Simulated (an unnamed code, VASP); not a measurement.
SiO2 in VASP and in the unnamed code

```
Si O
1.0
     4.85495    0.00000    0.00000
     0.00000    4.85495    0.00000
     0.00000    0.00000    7.32058
Si O
4 8
Direct
  0.00000 0.00000 0.00000
  0.00000 0.50000 0.25000
  0.50000 0.50000 0.50000
  0.50000 0.00000 0.75000
  0.10813 0.25000 0.12500
  0.25000 0.60813 0.37500
  0.75000 0.39187 0.37500
  0.89187 0.75000 0.12500
  0.60813 0.75000 0.62500
  0.75000 0.10813 0.87500
  0.25000 0.89187 0.87500
  0.39187 0.25000 0.62500
```

Alike in both runs: task single point; functional LDA; k mesh 6 × 6 × 4; occupations gaussian, width 0.02 eV; no spin polarisation.

```csv
,VASP,unnamed code
version,VASP 6.6.1,unnamed code
potentials or method,"VASP PAW LDA potentials, release 64 (Si, O)","scalar-relativistic, plane waves, PAW"
plane-wave cutoff (eV),520,420
valence electrons in the cell,64,64
```

```tsv
	VASP	unnamed code	unnamed code less VASP
gap on the k mesh at the Fermi level (eV)	5.84	5.84	+0.001
least direct gap on the mesh (eV)	5.84	5.84	+0.001
pressure (GPa)	0.9	0.4	-0.58
traceless stress, the component that is largest in VASP (GPa)	-0.32	-0.36	-0.039
rms of the force components (eV/Å)	0.014	0.000	-0.0144
```

LDA's correlation is that of Perdew and Zunger in VASP and of Perdew and Wang (1992) in the unnamed code. Atom by atom the forces differ by 0.014 eV/Å (rms over components).

How long it took:

- unnamed code: 78 s of wall time on 1 thread of an Intel Xeon Platinum 8375C (Ice Lake), started by `dft run input.yaml --threads 1 --pin off --max-ram 2560MiB --backend cpu --events-out ev --progress --plain --runs-dir out`.

Each run was timed once on a shared host, so it is rough. A time includes anything else that the run computed. The unnamed code was a development build.
